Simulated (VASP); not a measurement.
# Mg33O32 (a cell with a defect) in VASP: single point with PBEsol

Aim: the single point of Mg33O32 (a cell with a defect) with PBEsol.

All numbers are computed with VASP 6.6.1; they aren't measurements. Logs are shortened: lines on timing, memory, paths and dates and some standing lists are left out, and cuts for length are marked.

### Step 1. The cell of the first run

The cell holds a defect, 65 atoms: a = 8.429 Å, b = 8.429 Å, c = 8.429 Å, α = 90.00°, β = 90.00°, γ = 90.00°.

### Step 2. Single point, PBEsol

INCAR

```
SYSTEM = Mg33O32
PREC = Accurate
ENCUT = 520
EDIFF = 1E-7
ISMEAR = -1
SIGMA = 0.05
LREAL = Auto
LASPH = .TRUE.
NELM = 100
ALGO = Normal
ISIF = 2
LWAVE = .FALSE.
LCHARG = .FALSE.
GGA = PS
ISYM = 0
NBANDS = 167
```

KPOINTS

```
Automatic mesh
0
Gamma
  1 1 1
  0.25 0.25 0.25
```

POSCAR

```
Mg33O32
1.0
    8.4288080000      0.0000000000      0.0000000000
    0.0000000000      8.4288080000      0.0000000000
    0.0000000000      0.0000000000      8.4288080000
O Mg
32 33
Direct
    0.2488710000      0.9984840000      0.9924400000
    0.2421530000      0.0196510000      0.4923190000
    0.2484170000      0.4894750000      0.0030670000
    0.7494010000      0.9946960000      0.9991410000
    0.7429200000      0.9984070000      0.4985590000
    0.7482610000      0.4926530000      0.9979910000
    0.7535640000      0.4893880000      0.4981050000
    0.9976490000      0.2429850000      0.9992570000
    0.9938280000      0.2496790000      0.4986910000
    0.9938620000      0.7435370000      0.9925520000
    0.9740320000      0.7494330000      0.4927190000
    0.4998120000      0.2441300000      0.9978240000
    0.5028780000      0.2391990000      0.4980210000
    0.5029860000      0.7440410000      0.0031380000
    0.5228990000      0.7366780000      0.5050820000
    0.0033290000      0.9891610000      0.2530320000
    0.9966010000      0.9956670000      0.7478400000
    0.9966800000      0.4942970000      0.2463770000
    0.9993960000      0.4922530000      0.7500310000
    0.4980490000      0.9956360000      0.2463250000
    0.5001920000      0.9929500000      0.7498970000
    0.5003150000      0.4922680000      0.2491330000
    0.4961400000      0.4962100000      0.7458750000
    0.2489900000      0.2497160000      0.2435630000
    0.2483270000      0.2392510000      0.7526190000
    0.2424280000      0.7495720000      0.2229540000
    0.2547840000      0.7369590000      0.7718480000
    0.7495310000      0.2429740000      0.2473610000
    0.7480990000      0.2441250000      0.7495280000
    0.7429920000      0.7435530000      0.2436750000
    0.7535960000      0.7440510000      0.7528060000
    0.2546910000      0.4708440000      0.5046960000
    0.3214650000      0.6716700000      0.5707420000
    0.9984110000      0.9939770000      0.9960470000
    0.9782160000      0.0145320000      0.5062880000
    0.9972560000      0.4920270000      0.9978990000
    0.0010990000      0.4970640000      0.4983840000
    0.5003740000      0.9951620000      0.9978310000
    0.4950690000      0.9910160000      0.4982510000
    0.4990970000      0.4932950000      0.0004540000
    0.5173150000      0.4755220000      0.4929240000
    0.2487000000      0.2444320000      0.9977000000
    0.2486950000      0.2450610000      0.4983990000
    0.2486740000      0.7437230000      0.9975050000
    0.1692690000      0.8238920000      0.4185280000
    0.7487200000      0.2436970000      0.9984420000
    0.7480690000      0.2443090000      0.4984050000
    0.7481530000      0.7436820000      0.9979070000
    0.7483970000      0.7437450000      0.4983560000
    0.2565180000      0.0145930000      0.2276480000
    0.2485020000      0.9912190000      0.7447760000
    0.2486370000      0.4972380000      0.2507980000
    0.2431630000      0.4755820000      0.7667400000
    0.7463680000      0.9939720000      0.2481590000
    0.7481640000      0.9951720000      0.7500610000
    0.7482360000      0.4920320000      0.2469690000
    0.7507890000      0.4932890000      0.7488110000
    0.9985000000      0.2461640000      0.2482430000
    0.9971900000      0.2443090000      0.7501380000
    0.9782640000      0.7358200000      0.2277690000
    0.0011650000      0.7437620000      0.7451230000
    0.5004450000      0.2443040000      0.2469060000
    0.4990080000      0.2417170000      0.7487220000
    0.4952520000      0.7437570000      0.2510620000
    0.5173660000      0.7490070000      0.7668300000
```

Potentials or basis: VASP PAW PBE potentials, release 64 (O, Mg).

On the command line:

```sh
$ cat potpaw_PBE.64/O/POTCAR potpaw_PBE.64/Mg/POTCAR > POTCAR
$ mpirun -np 1 vasp_std > vasp.out
```

OUTCAR:

```text
SYSTEM = Mg33O32
   PREC = Accurate
   ENCUT = 520
   EDIFF = 1E-7
   ISMEAR = -1
   LREAL = Auto
   LASPH = .TRUE.
   NELM = 100
   ISIF = 2
   GGA = PS
   ISYM = 0

 ion  position               nearest neighbor table
   1  0.249  0.998  0.992-  50 1.99  42 2.07  51 2.09  34 2.11  38 2.12  44 2.15
   2  0.242  0.020  0.492-  45 1.87  43 1.90  51 2.14  39 2.15  35 2.23  50 2.23
   3  0.248  0.489  0.003-  53 2.00  42 2.07  52 2.09  40 2.11  36 2.12  44 2.14
   4  0.749  0.995  0.999-  46 2.10  34 2.10  38 2.10  54 2.10  55 2.10  48 2.12
   5  0.743  0.998  0.499-  35 1.99  47 2.07  39 2.09  54 2.11  55 2.12  49 2.15
   6  0.748  0.493  0.998-  46 2.10  56 2.10  36 2.10  40 2.10  57 2.10  48 2.12
   7  0.754  0.489  0.498-  41 2.00  47 2.07  37 2.09  57 2.11  56 2.12  49 2.14
   8  0.998  0.243  0.999-  46 2.10  58 2.10  34 2.10  36 2.10  59 2.10  42 2.12
   9  0.994  0.250  0.499-  35 1.99  47 2.07  37 2.09  58 2.11  59 2.12  43 2.15
  10  0.994  0.744  0.993-  60 1.99  48 2.07  61 2.09  34 2.11  36 2.12  44 2.15
  11  0.974  0.749  0.493-  45 1.87  49 1.90  37 2.14  61 2.14  60 2.24  35 2.24
  12  0.500  0.244  0.998-  46 2.10  38 2.10  62 2.10  63 2.10  40 2.10  42 2.12
  13  0.503  0.239  0.498-  41 2.00  47 2.07  39 2.09  63 2.11  62 2.12  43 2.14
  14  0.503  0.744  0.003-  65 2.00  48 2.07  64 2.09  40 2.11  38 2.12  44 2.14
  15  0.523  0.737  0.505-  33 1.87  49 1.90  64 2.15  39 2.16  41 2.20  65 2.21
  16  0.003  0.989  0.253-  50 2.16  35 2.16  60 2.16  54 2.17  34 2.17  58 2.17  45 2.42
  17  0.997  0.996  0.748-  35 2.05  34 2.09  55 2.09  59 2.10  51 2.12  61 2.12
  18  0.997  0.494  0.246-  60 2.05  58 2.09  56 2.09  36 2.09  52 2.12  37 2.12
  19  0.999  0.492  0.750-  53 2.06  36 2.09  59 2.09  57 2.10  61 2.12  37 2.12
  20  0.498  0.996  0.246-  50 2.05  54 2.09  38 2.09  62 2.10  64 2.12  39 2.12
  21  0.500  0.993  0.750-  65 2.07  38 2.09  55 2.09  63 2.10  39 2.12  51 2.12
  22  0.500  0.492  0.249-  41 2.06  56 2.09  62 2.09  40 2.10  64 2.12  52 2.12
  23  0.496  0.496  0.746-  63 2.15  65 2.15  40 2.15  53 2.15  41 2.15  57 2.15  33 2.56
  24  0.249  0.250  0.244-  50 1.99  42 2.07  52 2.09  58 2.11  62 2.12  43 2.15
  25  0.248  0.239  0.753-  53 2.00  42 2.07  51 2.09  63 2.11  59 2.12  43 2.14
  26  0.242  0.750  0.223-  45 1.87  44 1.90  52 2.14  64 2.14  60 2.23  50 2.24
  27  0.255  0.737  0.772-  33 1.87  44 1.90  61 2.15  51 2.16  53 2.21  65 2.22
  28  0.750  0.243  0.247-  46 2.10  58 2.10  54 2.10  56 2.10  62 2.10  47 2.12
  29  0.748  0.244  0.750-  46 2.10  55 2.10  59 2.10  63 2.10  57 2.10  47 2.12
  30  0.743  0.744  0.244-  60 1.99  48 2.07  64 2.09  54 2.11  56 2.12  49 2.15
  31  0.754  0.744  0.753-  65 2.00  48 2.07  61 2.09  57 2.11  55 2.12  49 2.15
  32  0.255  0.471  0.505-  33 1.87  43 1.90  37 2.15  52 2.15  53 2.21  41 2.22
  33  0.321  0.672  0.571-  15 1.87  32 1.87  27 1.87  45 2.22  65 2.43  41 2.43  53 2.43  23 2.56
                            39 3.12  64 3.13  51 3.13  52 3.13  61 3.13  37 3.14
  34  0.998  0.994  0.996-  17 2.09   8 2.10   4 2.10  10 2.11   1 2.11  16 2.17  50 2.93  60 2.93
                            55 2.96  59 2.96  46 2.98  44 2.98  48 2.98  42 2.98  61 2.99  51 2.99
  35  0.978  0.015  0.506-   9 1.99   5 1.99  17 2.05  16 2.16   2 2.23  11 2.24  45 2.39  47 2.74
                            59 2.83  55 2.83  58 2.93  54 2.93  49 2.99  43 3.00  51 3.04  61 3.05
  36  0.997  0.492  0.998-  19 2.09  18 2.09   6 2.10   8 2.10   3 2.12  10 2.12  60 2.83  53 2.85
                            59 2.95  57 2.95  58 2.96  46 2.96  56 2.97  42 2.97  48 2.98  44 3.00
  37  0.001  0.497  0.498-   9 2.09   7 2.09  19 2.12  18 2.12  11 2.14  32 2.15  61 2.94  52 2.95
                            49 2.98  43 2.98  57 2.98  58 2.99  56 3.01  59 3.01  47 3.01  60 3.05
  38  0.500  0.995  0.998-  21 2.09  20 2.09  12 2.10   4 2.10  14 2.12   1 2.12  50 2.83  65 2.85
                            55 2.95  63 2.95  54 2.96  46 2.96  62 2.97  48 2.98  42 2.99  44 3.00
  39  0.495  0.991  0.498-   5 2.09  13 2.09  21 2.12  20 2.12   2 2.15  15 2.16  51 2.94  64 2.95
                            43 2.98  49 2.98  63 2.99  54 2.99  62 3.01  55 3.01  47 3.02  50 3.05
  40  0.499  0.493  0.000-  22 2.10   6 2.10  12 2.10   3 2.11  14 2.11  23 2.15  65 2.92  53 2.93
                            62 2.95  56 2.95  46 2.98  42 2.98  48 2.98  52 2.99  44 2.99  64 2.99
  41  0.517  0.476  0.493-   7 2.00  13 2.00  22 2.06  23 2.15  15 2.20  32 2.22  33 2.43  47 2.75
                            56 2.85  62 2.85  57 2.92  63 2.93  43 2.98  49 2.98  64 3.05  52 3.05
  42  0.249  0.244  0.998-   3 2.07  25 2.07  24 2.07   1 2.07   8 2.12  12 2.12  50 2.74  53 2.75
                            36 2.97  59 2.97  40 2.98  63 2.98  58 2.98  34 2.98  38 2.99  62 2.99
  43  0.249  0.245  0.498-   2 1.90  32 1.90  13 2.14  25 2.14  24 2.15   9 2.15  37 2.98  52 2.98
                            51 2.98  58 2.98  53 2.98  39 2.98  41 2.98  63 2.98  35 3.00  50 3.00
  44  0.249  0.744  0.998-  26 1.90  27 1.90   3 2.14  14 2.14   1 2.15  10 2.15  52 2.98  61 2.98
                            64 2.98  51 2.98  53 2.98  34 2.98  65 2.99  40 2.99  60 2.99  50 3.00
  45  0.169  0.824  0.419-   2 1.87  26 1.87  11 1.87  33 2.22  50 2.39  35 2.39  60 2.39  16 2.42
                            39 3.16  51 3.16  64 3.16  52 3.17  61 3.17  37 3.17
  46  0.749  0.244  0.998-  12 2.10  29 2.10  28 2.10   8 2.10   6 2.10   4 2.10  62 2.96  59 2.96
                            56 2.96  36 2.96  38 2.96  55 2.96  40 2.98  57 2.98  34 2.98  63 2.98
  47  0.748  0.244  0.498-   7 2.07  13 2.07   9 2.07   5 2.07  28 2.12  29 2.12  35 2.74  41 2.75
[... 231 lines left out ...]
   PREC   = accura    normal or accurate (medium, high low for compatibility)
   ISTART =      0    job   : 0-new  1-cont  2-samecut
   ICHARG =      2    charge: 1-file 2-atom 10-const
   ISPIN  =      1    spin polarized calculation?
   LNONCOLLINEAR =      F non collinear calculations
   LSORBIT =      F    spin-orbit coupling
   LASPH  =      T    aspherical Exc in radial PAW
   ENCUT  =  520.0 eV  38.22 Ry    6.18 a.u.  15.67 15.67 15.67*2*pi/ulx,y,z
   NELM   =    100;   NELMIN=  2; NELMDL= -5     # of ELM steps
   EDIFF  = 0.1E-06   stopping-criterion for ELM
   LREAL  =      T    real-space projection
   EDIFFG = 0.1E-05   stopping-criterion for IOM
   NSW    =      0    number of steps for IOM
   IBRION =     -1    ionic relax: 0-MD 1-quasi-New 2-CG
   NFREE  =      0    steps in history (QN), initial steepest desc. (CG)
   ISIF   =      2    stress and relaxation
   ISYM   =      0    0-nonsym 1-usesym 2-fastsym
   POTIM  = 0.5000    time-step for ionic-motion
   TEBEG  =    0.0;   TEEND  =   0.0 temperature during run
   PSTRESS=    0.0 pullay stress
   NELECT =     258.0000    total number of electrons
   NUPDOWN=      -1.0000    fix difference up-down
   EMIN   =  10.00;   EMAX   =-10.00  energy-range for DOS
   EFERMI =   0.00;   METHOD = LEGACY
   ISMEAR =    -1;   SIGMA  =   0.05  broadening in eV -4-tet -1-fermi 0-gaus
   EFERMI_NEDOS =   21; number of points for ismear=-14 and -15
   IALGO  =     38    algorithm
   IMIX   =      4    mixing-type and parameters
     AMIX     =   0.40;   BMIX     =  1.00
     AMIX_MAG =   1.60;   BMIX_MAG =  1.00
  volume/ion in A,a.u.               =       9.21        62.17
  Fermi-wavevector in a.u.,A,eV,Ry     =   1.236465  2.336580 20.801216  1.528846
  Thomas-Fermi vector in A             =   2.371073
   LORBIT       =      0    0 simple, 1 ext, 2 COOP (PROOUT), +10 PAW based schemes
   GGA     = PS    functional components
   LHFCALC =     F    Hartree Fock is set to
   AEXX    =    0.0000 exact exchange contribution
   IVDW    =     0    specifies the selected vdW correction
   LEPSILON=     F    determine dielectric tensor
   LRPA    =     F    only Hartree local field effects (RPA)
 non-spin polarized calculation
  energy-cutoff  :      520.00
  volume of cell :      598.82
 maximum number of plane-waves:     16125
 NGX is ok and might be reduce to    64

 number of electron     257.9999996 magnetization

 Free energy of the ion-electron system (eV)
  ---------------------------------------------------
  ext. energy  EPLUGINS =         0.00000000
  ---------------------------------------------------
  free energy    TOTEN  =      -391.45065411 eV

  energy without entropy =     -391.45063564  energy(sigma->0) =     -391.45064487

 E-fermi :   8.5811     XC(G=0): -11.3879

 val. band max:        8.0117823102   @ k =   0.2500  -0.2500   0.2500
 cond. band min:       9.1666290417   @ k =   0.2500  -0.2500   0.2500
 fundamental gap:      1.1548467314
 Fermi energy:         8.5811414145

 k-point     1 :       0.2500    0.2500    0.2500
  band No.  band energies     occupation
      1     -13.9126      2.00000
      2     -13.5633      2.00000
      3     -13.5345      2.00000
      4     -13.4780      2.00000
      5     -13.2241      2.00000
      6     -13.2143      2.00000
[... 565 lines left out ...]
    140      11.4452      0.00000
    141      12.0191      0.00000
 [bands above 141 left out]

------------------------ aborting loop because EDIFF is reached ----------------------------------------

  FORCE on cell =-STRESS in cart. coord.  units (eV):
  Direction    XX          YY          ZZ          XY          YZ          ZX
  --------------------------------------------------------------------------------------
  -------------------------------------------------------------------------------------
  Total       34.0372574     34.1042949     34.0640110     -3.3882152     -3.3745462      3.3561086
  in kB       91.0681801     91.2475418     91.1397607     -9.0653188     -9.0287468      8.9794161
  external PRESSURE =      91.1518275 kB  Pullay stress =       0.0000000 kB

 VOLUME and BASIS-vectors are now :
 -----------------------------------------------------------------------------
  energy-cutoff  :      520.00
  volume of cell :      598.82
      direct lattice vectors                 reciprocal lattice vectors
     8.428808000  0.000000000  0.000000000     0.118640738  0.000000000  0.000000000
     0.000000000  8.428808000  0.000000000     0.000000000  0.118640738  0.000000000
     0.000000000  0.000000000  8.428808000     0.000000000  0.000000000  0.118640738

 POSITION                                       TOTAL-FORCE (eV/Angst)
 -----------------------------------------------------------------------------------
      2.09769      8.41603      8.36509        -0.004466     -0.002002     -0.009865
      2.04106      0.16563      4.14966         0.012642      0.018824      0.010899
      2.09386      4.12569      0.02585         0.003129     -0.002828      0.006007
      6.31656      8.38410      8.42157         0.006471      0.006877      0.006404
      6.26193      8.41538      4.20226        -0.007470     -0.003402     -0.001699
      6.30695      4.15248      8.41187        -0.010780     -0.007322     -0.010332
[... 57 lines left out ...]
      4.17438      6.26898      2.11615         0.007478      0.007654     -0.006517
      4.36078      6.31324      6.46346         0.008447      0.027708      0.012014
 -----------------------------------------------------------------------------------
    total drift:                                0.026624      0.052125      0.015013

  FREE ENERGIE OF THE ION-ELECTRON SYSTEM (eV)
  ---------------------------------------------------
  free  energy   TOTEN  =      -391.4506541064 eV

  energy  without entropy=     -391.4506356420  energy(sigma->0) =     -391.45064487
```

Run time: 16 min. Hardware: 1 thread of Intel Xeon Platinum 8259CL at 2.50GHz (Skylake/Cascade Lake), shared host; peak memory 0.69 GiB.

Results:

```yaml
Free_energy: -391.4507 eV
Pressure: 9.1 GPa
Largest_force: 0.037 eV/Å
Band_gap_on_the_k_mesh: 1.15 eV
```

Forces in eV/Å, atoms in the order of the input:
```
O   -0.004 -0.002 -0.010
O    0.013  0.019  0.011
O    0.003 -0.003  0.006
O    0.006  0.007  0.006
O   -0.007 -0.003 -0.002
O   -0.011 -0.007 -0.010
O    0.005 -0.003  0.004
O    0.000 -0.004 -0.004
O    0.004  0.013 -0.006
O    0.014  0.005 -0.004
O   -0.021 -0.009 -0.001
O   -0.001  0.012  0.001
O    0.000 -0.011  0.005
O   -0.008 -0.005 -0.004
O    0.011  0.006 -0.006
O   -0.002 -0.008  0.000
O    0.004  0.014  0.010
O    0.004 -0.008  0.005
O   -0.011 -0.008 -0.006
O    0.014  0.013  0.006
O   -0.002  0.008 -0.005
O   -0.003 -0.007 -0.012
O   -0.001  0.010 -0.006
O   -0.006  0.013  0.007
O    0.004 -0.010 -0.003
O    0.004 -0.015 -0.011
O   -0.001 -0.001  0.015
O   -0.003 -0.005  0.000
O    0.002  0.012 -0.003
O   -0.002  0.004  0.016
O   -0.003 -0.006 -0.010
O   -0.004 -0.036 -0.003
Mg  -0.014  0.020 -0.014
Mg   0.002 -0.005 -0.012
Mg  -0.013  0.012  0.011
Mg   0.003  0.007  0.000
Mg  -0.002 -0.002 -0.004
Mg  -0.005 -0.004 -0.002
Mg   0.009  0.005  0.001
Mg  -0.004  0.007  0.014
Mg   0.012 -0.015 -0.014
Mg   0.002 -0.005  0.002
Mg  -0.001 -0.008 -0.001
Mg   0.000  0.005  0.004
Mg   0.017 -0.024  0.019
Mg  -0.001 -0.003 -0.001
Mg   0.001 -0.004  0.002
Mg   0.001  0.004  0.002
Mg   0.001  0.005  0.001
Mg   0.012  0.011 -0.016
Mg   0.001  0.003  0.012
Mg  -0.003 -0.003 -0.005
Mg  -0.013 -0.017  0.018
Mg  -0.012 -0.004  0.000
Mg  -0.002 -0.004 -0.001
Mg   0.000  0.006  0.002
Mg   0.013  0.007 -0.002
Mg   0.002  0.010  0.000
Mg   0.006 -0.002 -0.005
Mg  -0.011 -0.009 -0.016
Mg  -0.002  0.008  0.009
Mg  -0.007 -0.002  0.005
Mg  -0.003 -0.019 -0.001
Mg   0.007  0.008 -0.007
Mg   0.008  0.028  0.012
```

Caveat: the PAW data sets were made with another functional, which shifts forces and pressure a little.
